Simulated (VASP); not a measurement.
# MgO2 (C2/m) in VASP: further runs, part 2 of 2

VASP 6.6.1. Earlier steps stand in the parts before.

**4. Single point, r2SCAN (the part above a cut slid along it)**

POSCAR reads:

```
MgO2
1.0
   -1.6047610160     -2.7795276138      0.0000000000
    1.6047610160     -2.7795276138      0.0000000000
    0.0000000000     -4.6323607211     10.4819366247
Mg O
3 6
Direct
   -0.6943888900     -0.6943888900      0.8333000000
    0.1944777767      0.1944777767      0.1666333333
    0.2500444433      0.2500444433      0.4999666667
    0.7816037362      0.7816037362      0.2620860000
   -0.1628295971     -0.1628295971      0.5954193333
   -0.1072629305     -0.1072629305      0.9287526667
    0.6629184838      0.6629184838      0.4045140000
   -0.2815148495     -0.2815148495      0.7378473333
    0.6073518171      0.6073518171      0.0711806667
```

INCAR.step1 reads:

```
PREC = Accurate ; ENCUT = 660
ISMEAR = 0 ; SIGMA = 0.05
LREAL = F ; LASPH = T
NELM = 120 ; NBANDS = 31
GGA = PE ; ALGO = Normal
EDIFF = 1E-5 ; LWAVE = T
LCHARG = F ; GGA_COMPAT = F
```

INCAR.step2 reads:

```
PREC = Accurate ; ENCUT = 660
EDIFF = 1E-6 ; ISMEAR = 0
SIGMA = 0.05 ; LREAL = F
LASPH = T ; NELM = 120
ALGO = Normal ; ISIF = 2
LWAVE = F ; LCHARG = F
METAGGA = R2SCAN ; LMIXTAU = T
NBANDS = 31 ; ISTART = 1
GGA_COMPAT = F
```

KPOINTS reads:

```
Automatic mesh
0
Gamma
  8 8 2
```

The run is started by

```
$ cat potpaw_PBE.64/Mg/POTCAR potpaw_PBE.64/O/POTCAR > POTCAR
$ cp INCAR.step1 INCAR
$ mpirun -np 1 vasp_std > vasp.out
$ cp INCAR.step2 INCAR
$ mpirun -np 1 vasp_std > vasp.out
```

Wall time 13 min (1 thread of Oxide Virtual Turin-like, shared host); peak memory 0.34 GiB.

Results (log left out):

```yaml
Free_energy: -63.7013 eV
Pressure: -8.3 GPa
Largest_force: 2.986 eV/Å
Band_gap_on_the_k_mesh: 1.56 eV
```

Forces on the atoms (eV/Å):
```
Mg   0.000 -0.262  0.476
Mg   0.000  0.262 -0.476
Mg   0.000  0.000  0.000
O    0.000 -0.076  0.087
O    0.000  0.059  0.022
O    0.000  2.608  1.454
O    0.000 -0.059 -0.022
O    0.000  0.076 -0.087
O    0.000 -2.608 -1.454
```

Stress tensor (GPa, compression positive):
```
 -6.95   0.00   0.00
  0.00  -5.94  -6.79
  0.00  -6.79 -12.15
```

Levels at points of the mesh, in eV from the valence-band top:
```tsv
k point	band 19	band 20	band 21	band 22	band 23	band 24
(0.00, 0.00, 0.00)	-0.29	-0.10	-0.09	1.67	3.54	5.07
(0.50, 0.00, 0.00)	-1.12	-0.60	-0.28	2.07	4.57	4.86
(0.50, 0.50, 0.00)	-0.83	-0.64	-0.08	1.73	4.66	4.84
(0.00, 0.00, 0.50)	-0.48	-0.05	0.00	1.56	3.86	4.58
(0.50, 0.00, 0.50)	-0.97	-0.80	-0.20	2.08	4.52	4.92
(0.50, 0.50, 0.50)	-0.40	-0.34	-0.29	1.79	4.49	4.99
```

Caveat: the cell differs from its parent crystal (the part above a cut slid along it); the stress differs along the axes, from -12 to -6 GPa; the PAW data sets were made with another functional, which shifts forces and pressure a little. A k mesh can miss the band edges.

**5. Single point, r2SCAN (the part above a cut slid along it)**

POSCAR reads:

```
MgO2
1.0
   -1.6047610160     -2.7795276138      0.0000000000
    1.6047610160     -2.7795276138      0.0000000000
    0.0000000000     -0.4630693005     10.4819366247
Mg O
3 6
Direct
   -0.0694138900     -0.0694138900      0.8333000000
    0.3194527767      0.3194527767      0.1666333333
    0.6250194433      0.6250194433      0.4999666667
    0.9781682362      0.9781682362      0.2620860000
    0.2837349029      0.2837349029      0.5954193333
    0.5893015695      0.5893015695      0.9287526667
    0.9663039838      0.9663039838      0.4045140000
    0.2718706505      0.2718706505      0.7378473333
    0.6607373171      0.6607373171      0.0711806667
```

INCAR.step1 is that of step 4.

INCAR.step2 is that of step 4.

KPOINTS reads:

```
regular mesh
0
Gamma
  8 8 2
```

Potentials or basis: VASP PAW PBE potentials, release 64 (Mg, O).

The run is started by

```
$ cat potpaw_PBE.64/Mg/POTCAR potpaw_PBE.64/O/POTCAR > POTCAR
$ cp INCAR.step1 INCAR
$ mpirun -np 1 vasp_std > vasp.out
$ cp INCAR.step2 INCAR
$ mpirun -np 1 vasp_std > vasp.out
```

OUTCAR:

```text
PREC = Accurate
   ENCUT = 660
   EDIFF = 1E-6
   ISMEAR = 0
   LREAL = F
   LASPH = T
   NELM = 120
   ISIF = 2
   METAGGA = R2SCAN
   ISTART = 1

 ion  position               nearest neighbor table
   1  0.931  0.931  0.833-   6 2.11   6 2.11   8 2.11   8 2.11   6 2.11   8 2.11
   2  0.319  0.319  0.167-   9 2.11   9 2.11   9 2.11   4 2.11   4 2.11   4 2.11
   3  0.625  0.625  0.500-   5 2.11   5 2.11   5 2.11   7 2.11   7 2.11   7 2.11
   4  0.978  0.978  0.262-   7 1.49   2 2.11   2 2.11   2 2.11
   5  0.284  0.284  0.595-   8 1.49   3 2.11   3 2.11   3 2.11
   6  0.589  0.589  0.929-   9 1.56   1 2.11   1 2.11   1 2.11
[... 1039 lines left out ...]
  external PRESSURE =     -72.8119782 kB  Pullay stress =       0.0000000 kB

 VOLUME and BASIS-vectors are now :
 -----------------------------------------------------------------------------
  energy-cutoff  :      660.00
  volume of cell :       93.51
      direct lattice vectors                 reciprocal lattice vectors
    -1.604761016 -2.779527614  0.000000000    -0.311572873 -0.179886682 -0.007947005
     1.604761016 -2.779527614  0.000000000     0.311572873 -0.179886682 -0.007947005
     0.000000000 -0.463069301 10.481936625     0.000000000  0.000000000  0.095402218

 POSITION                                       TOTAL-FORCE (eV/Angst)
 -----------------------------------------------------------------------------------
      0.00000     -5.55906      8.73460         0.000000      0.056739      0.205547
      0.00000     -1.85302      1.74664         0.000000     -0.056739     -0.205547
      0.00000     -3.70604      5.24062         0.000000     -0.000000      0.000000
      0.00000     -5.55906      2.74717         0.000000      0.057331     -0.011129
      0.00000     -1.85302      6.24115         0.000000     -0.054008     -0.013933
      0.00000     -3.70604      9.73513         0.000000     -0.734116      1.030524
      0.00000     -5.55906      4.24009         0.000000      0.054008      0.013933
      0.00000     -1.85302      7.73407         0.000000     -0.057331      0.011129
      0.00000     -3.70604      0.74611         0.000000      0.734116     -1.030524
 -----------------------------------------------------------------------------------
    total drift:                                0.000000     -0.000012      0.000014

  FREE ENERGIE OF THE ION-ELECTRON SYSTEM (eV)
  ---------------------------------------------------
  free  energy   TOTEN  =       -64.5354286467 eV

  energy  without entropy=      -64.5354286467  energy(sigma->0) =      -64.53542865
```

OSZICAR.step1:

```text
N       E                     dE             d eps       ncg     rms          rms(c)
DAV:   1     0.270265049570E+03    0.27027E+03   -0.25000E+04  2604   0.152E+03
DAV:   2    -0.352276464424E+02   -0.30549E+03   -0.29537E+03  3305   0.302E+02
DAV:   3    -0.529427762613E+02   -0.17715E+02   -0.17588E+02  3347   0.763E+01
DAV:   4    -0.530792356794E+02   -0.13646E+00   -0.13638E+00  3049   0.730E+00
DAV:   5    -0.530802680221E+02   -0.10323E-02   -0.10322E-02  3332   0.619E-01    0.146E+01
DAV:   6    -0.493120438167E+02    0.37682E+01   -0.89316E+00  2940   0.162E+01    0.629E+00
DAV:   7    -0.490048820064E+02    0.30716E+00   -0.64938E-01  3167   0.497E+00    0.293E+00
DAV:   8    -0.489972514739E+02    0.76305E-02   -0.15455E-01  3174   0.303E+00    0.394E-01
DAV:   9    -0.490007270115E+02   -0.34755E-02   -0.27207E-02  3164   0.963E-01    0.169E-01
DAV:  10    -0.490010338918E+02   -0.30688E-03   -0.14598E-03  3138   0.237E-01    0.552E-02
DAV:  11    -0.490012411822E+02   -0.20729E-03   -0.28553E-04  3439   0.117E-01    0.210E-02
DAV:  12    -0.490012524673E+02   -0.11285E-04   -0.71445E-05  3122   0.573E-02    0.521E-03
DAV:  13    -0.490012531183E+02   -0.65099E-06   -0.29604E-06  2128   0.124E-02
   1 F= -.49001253E+02 E0= -.49001253E+02  d E =-.207455E-14
```

Run time: 13 min. Hardware: 1 thread of Oxide Virtual Turin-like, shared host; peak memory 0.32 GiB.

What came out:

* Free energy: -64.5354 eV
* Pressure: -7.3 GPa
* Largest force: 1.265 eV/Å
* Band gap on the k mesh: 2.66 eV

Forces on the atoms (eV/Å):
```
Mg   0.000  0.057  0.206
Mg   0.000 -0.057 -0.206
Mg   0.000  0.000  0.000
O    0.000  0.057 -0.011
O    0.000 -0.054 -0.014
O    0.000 -0.734  1.031
O    0.000  0.054  0.014
O    0.000 -0.057  0.011
O    0.000  0.734 -1.031
```

Stress tensor (GPa, compression positive):
```
-4.38  0.00  0.00
 0.00 -7.69  2.91
 0.00  2.91 -9.77
```

Levels at points of the mesh, in eV from the valence-band top:
```csv
k point,band 18,band 19,band 20,band 21,band 22,band 23,band 24,band 25
"(0.00, 0.00, 0.00)",-0.34,-0.24,-0.14,-0.12,2.96,3.46,5.36,5.46
"(0.50, 0.00, 0.00)",-1.48,-0.97,-0.89,-0.17,3.53,4.67,4.85,8.85
"(0.50, 0.50, 0.00)",-1.53,-0.93,-0.88,-0.11,3.71,4.46,4.87,8.82
"(0.00, 0.00, 0.50)",-0.55,-0.52,-0.04,0.00,2.66,4.10,4.45,5.98
"(0.50, 0.00, 0.50)",-1.34,-0.94,-0.46,-0.34,3.63,4.49,4.92,9.01
"(0.50, 0.50, 0.50)",-1.24,-1.22,-0.38,-0.33,3.67,4.52,4.81,9.00
```

Caveat: the cell differs from its parent crystal (the part above a cut slid along it); the stress differs along the axes, from -10 to -4 GPa; the PAW data sets were made with another functional, which shifts forces and pressure a little. A k mesh can miss the band edges.

**6. Overview**

| cell | gap on the mesh (eV) | pressure (GPa) | largest force (eV/Å) |
| --- | --- | --- | --- |
| a = 3.210, b = 3.210, c = 10.523 Å, angles 85.6, 85.6, 60.0°, 9 atoms | 1.60 | -8.4 | 2.63 |
| a = 3.210, b = 3.210, c = 10.844 Å, angles 77.2, 77.2, 60.0°, 9 atoms | none | -5.6 | 1.15 |
| a = 3.210, b = 3.210, c = 11.460 Å, angles 69.5, 69.5, 60.0°, 9 atoms | 1.56 | -8.3 | 2.99 |
| a = 3.210, b = 3.210, c = 10.492 Å, angles 87.8, 87.8, 60.0°, 9 atoms | 2.66 | -7.3 | 1.27 |

Alike in all rows: task single point; level r2SCAN; potentials or basis VASP PAW PBE potentials, release 64 (Mg, O); no spin polarisation; k mesh 8 × 8 × 2; cutoff (eV) 660; smearing gaussian 0.05 eV.

Caveats: the PAW data sets were made with another functional, which shifts forces and pressure a little; the stress differs along the axes, from -14 to -2 GPa (at least some runs); the cell stands under tension (at least some runs); semilocal functionals underestimate gaps, and a narrow one can read as zero (at least some runs); the stress differs along the axes, from -12 to -6 GPa (at least some runs); the stress differs along the axes, from -10 to -4 GPa (at least some runs).

Total energies depend on the potentials used, so only differences within one code and one set of settings carry meaning.
